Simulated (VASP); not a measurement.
# PtSO in VASP: settings compared

PtSO is run at these levels: PBE, r2SCAN; tasks: single point.

All numbers are computed with VASP 6.6.1; they aren't measurements. Logs are shortened: lines on timing, memory, paths and dates and some standing lists are left out, and cuts for length are marked.

## (1) The cell of the first run

The cell holds a slab with vacuum, 3 atoms: a = 3.342 Å, b = 3.342 Å, c = 29.503 Å, α = 90.00°, β = 90.00°, γ = 120.00°.

## (2) Single point, PBE

INCAR

```
ALGO = Normal
DIPOL = 0.5 0.5 0.305
EDIFF = 1E-6
ENCUT = 520
GGA = PE
IDIPOL = 3
ISIF = 2
ISMEAR = 0
LASPH = T
LCHARG = F
LDIPOL = T
LREAL = F
LWAVE = F
NBANDS = 18
NELM = 60
PREC = Accurate
SIGMA = 0.01
```

KPOINTS

```
k-points
0
Gamma
  9 9 1
```

POSCAR

```
PtSO
1.0
    3.3419085959      0.0000000000      0.0000000000
   -1.6709542979      2.8941777412      0.0000000000
    0.0000000000      0.0000000000     29.5033824832
Pt O S
1 1 1
Direct
    0.3333333333      0.6666666667      0.3043150598
    0.6666666667      0.3333333333      0.3459200131
    0.6666666667      0.3333333333      0.2649142330
```

Potentials or basis: VASP PAW PBE potentials, release 64 (Pt, O, S).

Started as:

```sh
> cat potpaw_PBE.64/Pt/POTCAR potpaw_PBE.64/O/POTCAR potpaw_PBE.64/S/POTCAR > POTCAR
> mpirun -np 1 vasp_std > vasp.out
```

OUTCAR:

```text
EDIFF = 1E-6
   ENCUT = 520
   GGA = PE
   ISIF = 2
   ISMEAR = 0
   LASPH = T
   LREAL = F
   NELM = 60
   PREC = Accurate

 ion  position               nearest neighbor table
   1  0.333  0.667  0.304-   3 2.25   3 2.25   3 2.25   2 2.29   2 2.29   2 2.29
   2  0.667  0.333  0.346-   1 2.29   1 2.29   1 2.29
   3  0.667  0.333  0.265-   1 2.25   1 2.25   1 2.25

  LATTYP: Found a hexagonal cell.
 ALAT       =     3.3419085959
 C/A-ratio  =     8.8283032395

  Lattice vectors:

 A1 = (   3.3419085959,   0.0000000000,   0.0000000000)
 A2 = (  -1.6709542979,   2.8941777412,   0.0000000000)
 A3 = (   0.0000000000,   0.0000000000,  29.5033824832)

Analysis of symmetry for initial positions (statically):
=====================================================================
 Subroutine PRICEL returns:
 Original cell was already a primitive cell.

 Routine SETGRP: Setting up the symmetry group for a
 hexagonal supercell.

 Subroutine GETGRP returns: Found  6 space group operations
 (whereof  6 operations were pure point group operations)
 out of a pool of 24 trial point group operations.

The static configuration has the point symmetry C_3v.

Analysis of symmetry for dynamics (positions and initial velocities):
=====================================================================
 Subroutine PRICEL returns:
 Original cell was already a primitive cell.

 Routine SETGRP: Setting up the symmetry group for a
 hexagonal supercell.

 Subroutine GETGRP returns: Found  6 space group operations
 (whereof  6 operations were pure point group operations)
 out of a pool of 24 trial point group operations.

The dynamic configuration has the point symmetry C_3v.

 Subroutine INISYM returns: Found  6 space group operations
 (whereof  6 operations are pure point group operations),
 and found     1 'primitive' translations

----------------------------------------------------------------------------------------

                                     Primitive cell

  volume of cell :     285.3590

  direct lattice vectors                    reciprocal lattice vectors
     3.341908596  0.000000000  0.000000000     0.299230207  0.172760640  0.000000000
    -1.670954298  2.894177741  0.000000000     0.000000000  0.345521281  0.000000000
     0.000000000  0.000000000 29.503382483     0.000000000  0.000000000  0.033894419

  length of vectors
     3.341908596  3.341908596 29.503382483     0.345521281  0.345521281  0.033894419

  position of ions in fractional coordinates (direct lattice)
     0.333333333  0.666666667  0.304315060
     0.666666667  0.333333333  0.345920013
     0.666666667  0.333333333  0.264914233

  ion indices of the primitive-cell ions
   primitive index   ion index
                 1           1
                 2           2
                 3           3

----------------------------------------------------------------------------------------

 KPOINTS: k-points

Automatic generation of k-mesh.
 Grid dimensions read from file:
 generate k-points for:    9    9    1

 Generating k-lattice:

  Cartesian coordinates                     Fractional coordinates (reciprocal lattice)
     0.033247801  0.019195627  0.000000000     0.111111111 -0.000000000  0.000000000
     0.000000000  0.038391253  0.000000000     0.000000000  0.111111111  0.000000000
     0.000000000  0.000000000  0.033894419     0.000000000  0.000000000  1.000000000

  Length of vectors
     0.038391253  0.038391253  0.033894419

  Shift w.r.t. Gamma in fractional coordinates (k-lattice)
     0.000000000  0.000000000  0.000000000

 Subroutine IBZKPT returns following result:
 ===========================================

 Found     12 irreducible k-points:

 Following reciprocal coordinates:
            Coordinates               Weight
  0.000000  0.000000  0.000000      1.000000
  0.111111  0.000000  0.000000      6.000000
  0.222222 -0.000000  0.000000      6.000000
  0.333333 -0.000000  0.000000      6.000000
  0.444444 -0.000000  0.000000      6.000000
  0.111111  0.111111  0.000000      6.000000
  0.222222  0.111111  0.000000     12.000000
  0.333333  0.111111  0.000000     12.000000
  0.444444  0.111111  0.000000      6.000000
  0.222222  0.222222  0.000000      6.000000
  0.333333  0.222222  0.000000     12.000000
  0.333333  0.333333  0.000000      2.000000
   k-points           NKPTS =     12   k-points in BZ     NKDIM =     12   number of bands    NBANDS=     18
   number of dos      NEDOS =    301   number of ions     NIONS =      3
   total plane-waves  NPLWV = 175616
   dimension x,y,z NGX =    28 NGY =   28 NGZ =  224
   dimension x,y,z NGXF=    56 NGYF=   56 NGZF=  448
   ions per type =               1   1   1
   NGX,Y,Z   is equivalent  to a cutoff of  13.93, 13.93, 12.62 a.u.
   NGXF,Y,Z  is equivalent  to a cutoff of  27.86, 27.86, 25.24 a.u.
 SYSTEM =  unknown system
   PREC   = accura    normal or accurate (medium, high low for compatibility)
   ISTART =      0    job   : 0-new  1-cont  2-samecut
   ICHARG =      2    charge: 1-file 2-atom 10-const
   ISPIN  =      1    spin polarized calculation?
   LNONCOLLINEAR =      F non collinear calculations
   LSORBIT =      F    spin-orbit coupling
   LASPH  =      T    aspherical Exc in radial PAW
   ENCUT  =  520.0 eV  38.22 Ry    6.18 a.u.   6.21  6.21 54.86*2*pi/ulx,y,z
   NELM   =     60;   NELMIN=  2; NELMDL= -5     # of ELM steps
   EDIFF  = 0.1E-05   stopping-criterion for ELM
   LREAL  =      F    real-space projection
   EDIFFG = 0.1E-04   stopping-criterion for IOM
   NSW    =      0    number of steps for IOM
   IBRION =     -1    ionic relax: 0-MD 1-quasi-New 2-CG
   NFREE  =      0    steps in history (QN), initial steepest desc. (CG)
   ISIF   =      2    stress and relaxation
   ISYM   =      2    0-nonsym 1-usesym 2-fastsym
   POTIM  = 0.5000    time-step for ionic-motion
   TEBEG  =    0.0;   TEEND  =   0.0 temperature during run
   PSTRESS=    0.0 pullay stress
   NELECT =      22.0000    total number of electrons
   NUPDOWN=      -1.0000    fix difference up-down
   EMIN   =  10.00;   EMAX   =-10.00  energy-range for DOS
   EFERMI =   0.00;   METHOD = LEGACY
   ISMEAR =     0;   SIGMA  =   0.01  broadening in eV -4-tet -1-fermi 0-gaus
   EFERMI_NEDOS =   21; number of points for ismear=-14 and -15
   IALGO  =     38    algorithm
   IMIX   =      4    mixing-type and parameters
     AMIX     =   0.40;   BMIX     =  1.00
     AMIX_MAG =   1.60;   BMIX_MAG =  1.00
  volume/ion in A,a.u.               =      95.12       641.90
  Fermi-wavevector in a.u.,A,eV,Ry     =   0.696763  1.316692  6.605342  0.485479
  Thomas-Fermi vector in A             =   1.779904
   LORBIT       =      0    0 simple, 1 ext, 2 COOP (PROOUT), +10 PAW based schemes
   GGA     = PE    functional components
   LHFCALC =     F    Hartree Fock is set to
   AEXX    =    0.0000 exact exchange contribution
   IVDW    =     0    specifies the selected vdW correction
   LEPSILON=     F    determine dielectric tensor
   LRPA    =     F    only Hartree local field effects (RPA)
 non-spin polarized calculation
 Gauss-broadening in eV      SIGMA  =   0.01
  energy-cutoff  :      520.00
  volume of cell :      285.36
 maximum number of plane-waves:      7714
 NGX is ok and might be reduce to    28
   NGX = 13   NGY = 13   NGZ =109

 dipolmoment           0.000000      0.000000     -0.000002 electrons x Angstroem

 number of electron      21.9999999 magnetization

 dipolmoment           0.000000      0.000000      0.172805 electrons x Angstroem

 Free energy of the ion-electron system (eV)
  ---------------------------------------------------
  ext. energy  EPLUGINS =         0.00000000
  ---------------------------------------------------
  free energy    TOTEN  =       -14.16062804 eV

  energy without entropy =      -14.16062804  energy(sigma->0) =      -14.16062804

 E-fermi :  -4.1693     XC(G=0):  -2.1317

 val. band max:       -4.2273634386   @ k =   0.1111   0.0000   0.0000
 cond. band min:      -3.6903846701   @ k =   0.2222   0.1111   0.0000
 fundamental gap:      0.5369787685
 Fermi energy:        -4.1693374946

 k-point     1 :       0.0000    0.0000    0.0000
  band No.  band energies     occupation
      1     -21.8601      2.00000
      2     -19.0699      2.00000
      3     -11.0761      2.00000
      4     -10.5602      2.00000
      5     -10.5602      2.00000
      6      -8.6927      2.00000
[... 10 lines left out ...]
     17       1.5691      0.00000
     18       2.4335      0.00000

 k-point     2 :       0.1111    0.0000    0.0000
  band No.  band energies     occupation
      1     -21.7904      2.00000
      2     -19.0136      2.00000
      3     -10.9921      2.00000
      4     -10.6644      2.00000
      5     -10.4619      2.00000
      6      -8.7563      2.00000
[... 10 lines left out ...]
     17       1.7812      0.00000
     18       2.9246      0.00000

 k-point     3 :       0.2222   -0.0000    0.0000
  band No.  band energies     occupation
      1     -21.6196      2.00000
      2     -18.8505      2.00000
      3     -11.2490      2.00000
      4     -10.3710      2.00000
      5     -10.2704      2.00000
      6      -8.7906      2.00000
[... 10 lines left out ...]
     17       2.3796      0.00000
     18       3.3031      0.00000

 k-point     4 :       0.3333   -0.0000    0.0000
  band No.  band energies     occupation
      1     -21.4374      2.00000
      2     -18.6223      2.00000
      3     -11.6123      2.00000
      4     -10.2113      2.00000
      5      -9.9274      2.00000
      6      -8.7132      2.00000
[... 123 lines left out ...]
      4     -10.5534      2.00000
      5      -9.7167      2.00000
      6      -8.5808      2.00000
[... 10 lines left out ...]
     17       3.9695      0.00000
     18       3.9934      0.00000

 k-point    11 :       0.3333    0.2222    0.0000
  band No.  band energies     occupation
      1     -21.2817      2.00000
      2     -18.3597      2.00000
      3     -11.5338      2.00000
      4     -10.6539      2.00000
      5      -9.5811      2.00000
      6      -8.3014      2.00000
[... 10 lines left out ...]
     17       4.5067      0.00000
     18       4.8780      0.00000

 k-point    12 :       0.3333    0.3333    0.0000
  band No.  band energies     occupation
      1     -21.2549      2.00000
      2     -18.3064      2.00000
      3     -11.4633      2.00000
      4     -10.6929      2.00000
      5      -9.3811      2.00000
      6      -8.6618      2.00000
[... 10 lines left out ...]
     17       5.3465      0.00000
     18       5.7314      0.00000

------------------------ aborting loop because EDIFF is reached ----------------------------------------

 vacuum level on the upper side and lower side of the slab       (xc-potential included)         1.435        -1.713

  FORCE on cell =-STRESS in cart. coord.  units (eV):
  Direction    XX          YY          ZZ          XY          YZ          ZX
  --------------------------------------------------------------------------------------
  -------------------------------------------------------------------------------------
  Total        1.2129150      1.2129150      0.6143666      0.0000000      0.0000000     -0.0000000
  in kB        6.8100356      6.8100356      3.4494244      0.0000000      0.0000000     -0.0000000
  external PRESSURE =       5.6898319 kB  Pullay stress =       0.0000000 kB

 VOLUME and BASIS-vectors are now :
 -----------------------------------------------------------------------------
  energy-cutoff  :      520.00
  volume of cell :      285.36
      direct lattice vectors                 reciprocal lattice vectors
     3.341908596  0.000000000  0.000000000     0.299230207  0.172760640  0.000000000
    -1.670954298  2.894177741  0.000000000     0.000000000  0.345521281  0.000000000
     0.000000000  0.000000000 29.503382483     0.000000000  0.000000000  0.033894419

 POSITION                                       TOTAL-FORCE (eV/Angst)
 -----------------------------------------------------------------------------------
     -0.00000      1.92945      8.97832        -0.000000      0.000000      0.019963
      1.67095      0.96473     10.20581         0.000000      0.000000      0.260991
      1.67095      0.96473      7.81587        -0.000000      0.000000     -0.280954
 -----------------------------------------------------------------------------------
    total drift:                                0.000000     -0.000000     -0.000090

  FREE ENERGIE OF THE ION-ELECTRON SYSTEM (eV)
  ---------------------------------------------------
  free  energy   TOTEN  =       -14.1606280438 eV

  energy  without entropy=      -14.1606280438  energy(sigma->0) =      -14.16062804

 vacuum level on the upper side and lower side of the slab         3.422         0.209
```

Run time: 91 s. Hardware: 1 thread of Intel Xeon 6975P-C (Granite Rapids), shared host; peak memory 0.47 GiB.

Results:

```yaml
Free_energy: -14.1606 eV
Largest_force: 0.281 eV/Å
Band_gap_on_the_k_mesh: 0.54 eV (least direct gap 0.71 eV)
```

Forces on the atoms (eV/Å):
```
Pt   0.000  0.000  0.020
O    0.000  0.000  0.261
S    0.000  0.000 -0.281
```

Caveat: spin-orbit coupling is left out, which moves the levels of the heavy elements.

## (3) Single point, PBE

INCAR

```
SYSTEM = PtSO
PREC = Accurate
ENCUT = 520
EDIFF = 1E-6
ISMEAR = 0
SIGMA = 0.01
LREAL = .FALSE.
LASPH = .TRUE.
NELM = 60
ALGO = Normal
ISIF = 2
LWAVE = .FALSE.
LCHARG = .TRUE.
LDIPOL = .TRUE.
IDIPOL = 3
DIPOL = 0.5 0.5 0.305
GGA = PE
LELF = .TRUE.
LVHAR = .TRUE.
LVACPOTAV = .TRUE.
NBANDS = 18
```

KPOINTS

```
Automatic mesh
0
G
  9 9 1
  0 0 0
```

POSCAR is that of step 2.

Potentials or basis: VASP PAW PBE potentials, release 64 (Pt, O, S).

Started as:

```sh
> cat potpaw_PBE.64/Pt/POTCAR potpaw_PBE.64/O/POTCAR potpaw_PBE.64/S/POTCAR > POTCAR
> mpirun -np 1 vasp_std > vasp.out
```

Run time: 98 s. Hardware: 1 thread of Intel Xeon 6975P-C (Granite Rapids), shared host; peak memory 0.46 GiB.

The run converged. Its results:

| Quantity | Value |
| --- | --- |
| Free energy | -14.1606 eV |
| Largest force | 0.281 eV/Å |
| Band gap on the k mesh | 0.54 eV (least direct gap 0.71 eV) |

Forces on the atoms (eV/Å):
```
Pt   0.000  0.000  0.020
O    0.000  0.000  0.261
S    0.000  0.000 -0.281
```

Levels at points of the mesh, in eV from the valence-band top:
| k point | band 7 | band 8 | band 9 | band 10 | band 11 | band 12 | band 13 | band 14 | band 15 | band 16 |
| --- | --- | --- | --- | --- | --- | --- | --- | --- | --- | --- |
| (0.00, 0.00, 0.00) | -4.47 | -1.72 | -0.86 | -0.05 | -0.05 | 1.51 | 1.51 | 2.87 | 4.32 | 4.94 |

Caveat: spin-orbit coupling is left out, which moves the levels of the heavy elements.

## (4) Single point, r2SCAN

POSCAR is that of step 3.

INCAR.step1

```
ALGO = Normal
DIPOL = 0.5 0.5 0.305
EDIFF = 1E-4
ENCUT = 520
GGA = PE
IDIPOL = 3
ISMEAR = 0
LASPH = T
LCHARG = F
LDIPOL = T
LREAL = F
LWAVE = T
NBANDS = 18
NELM = 80
PREC = Accurate
SIGMA = 0.01
```

INCAR.step2

```
ALGO = Normal
DIPOL = 0.5 0.5 0.305
EDIFF = 1E-7
ENCUT = 520
IDIPOL = 3
ISIF = 2
ISMEAR = 0
ISTART = 1
LASPH = T
LCHARG = T
LDIPOL = T
LELF = T
LMIXTAU = T
LREAL = F
LVACPOTAV = T
LVHAR = T
LWAVE = F
METAGGA = R2SCAN
NBANDS = 18
NELM = 80
PREC = Accurate
SIGMA = 0.01
```

KPOINTS

```
k-points
0
Gamma
  9 9 1
```

Started as:

```sh
> cat potpaw_PBE.64/Pt/POTCAR potpaw_PBE.64/O/POTCAR potpaw_PBE.64/S/POTCAR > POTCAR
> cp INCAR.step1 INCAR
> mpirun -np 1 vasp_std > vasp.out
> cp INCAR.step2 INCAR
> mpirun -np 1 vasp_std > vasp.out
```

It took 5.3 min on 1 thread of Intel Xeon 6975P-C (Granite Rapids), shared host; peak memory 0.5 GiB.

Results (log left out):

- Free energy: -64.3894 eV
- Largest force: 0.041 eV/Å
- Band gap on the k mesh: 0.68 eV (least direct gap 0.86 eV)

Forces on the atoms (eV/Å):
```
Pt   0.000  0.000 -0.038
O    0.000  0.000  0.041
S    0.000  0.000 -0.003
```

Levels at points of the mesh, in eV from the valence-band top:
| k point | band 7 | band 8 | band 9 | band 10 | band 11 | band 12 | band 13 | band 14 | band 15 | band 16 |
| --- | --- | --- | --- | --- | --- | --- | --- | --- | --- | --- |
| (0.00, 0.00, 0.00) | -4.62 | -1.82 | -0.82 | -0.04 | -0.04 | 1.64 | 1.64 | 3.38 | 4.79 | 5.25 |

Caveat: the PAW data sets were made with another functional, which shifts forces and pressure a little; spin-orbit coupling is left out, which moves the levels of the heavy elements.

## (5) Single point, r2SCAN

POSCAR is that of step 4.

INCAR.step1

```
SYSTEM = PtSO
PREC = Accurate
ENCUT = 520
ISMEAR = 0
SIGMA = 0.01
LREAL = .False.
LASPH = .True.
NELM = 80
LDIPOL = .True.
IDIPOL = 3
DIPOL = 0.5 0.5 0.305
NBANDS = 18
GGA = PE
ALGO = Normal
EDIFF = 1E-4
LWAVE = .True.
LCHARG = .False.
```

INCAR.step2

```
SYSTEM = PtSO
PREC = Accurate
ENCUT = 520
EDIFF = 1E-6
ISMEAR = 0
SIGMA = 0.01
LREAL = .False.
LASPH = .True.
NELM = 80
ALGO = Normal
ISIF = 2
LWAVE = .False.
LCHARG = .False.
LDIPOL = .True.
IDIPOL = 3
DIPOL = 0.5 0.5 0.305
METAGGA = R2SCAN
LMIXTAU = .True.
NBANDS = 18
ISTART = 1
```

KPOINTS

```
Automatic mesh
0
Gamma
  9 9 1
  0 0 0
```

Started as:

```sh
> cat potpaw_PBE.64/Pt/POTCAR potpaw_PBE.64/O/POTCAR potpaw_PBE.64/S/POTCAR > POTCAR
> cp INCAR.step1 INCAR
> mpirun -np 1 vasp_std > vasp.out
> cp INCAR.step2 INCAR
> mpirun -np 1 vasp_std > vasp.out
```

Run time: 4.4 min. Hardware: 1 thread of Intel Xeon 6975P-C (Granite Rapids), shared host; peak memory 0.49 GiB.

The run converged. Its results:

```
Free energy            : -64.3894 eV
Largest force          : 0.041 eV/Å
Band gap on the k mesh : 0.68 eV (least direct gap 0.86 eV)
```

Forces in eV/Å, atoms in the order of the input:
```
Pt   0.000  0.000 -0.038
O    0.000  0.000  0.041
S    0.000  0.000 -0.003
```

Levels at points of the mesh, in eV from the valence-band top:
| k point | band 9 | band 10 | band 11 | band 12 | band 13 | band 14 |
| --- | --- | --- | --- | --- | --- | --- |
| (0.00, 0.00, 0.00) | -0.82 | -0.04 | -0.04 | 1.64 | 1.64 | 3.38 |

Caveat: the PAW data sets were made with another functional, which shifts forces and pressure a little; spin-orbit coupling is left out, which moves the levels of the heavy elements.

(Part 1 of 2 ends here.)
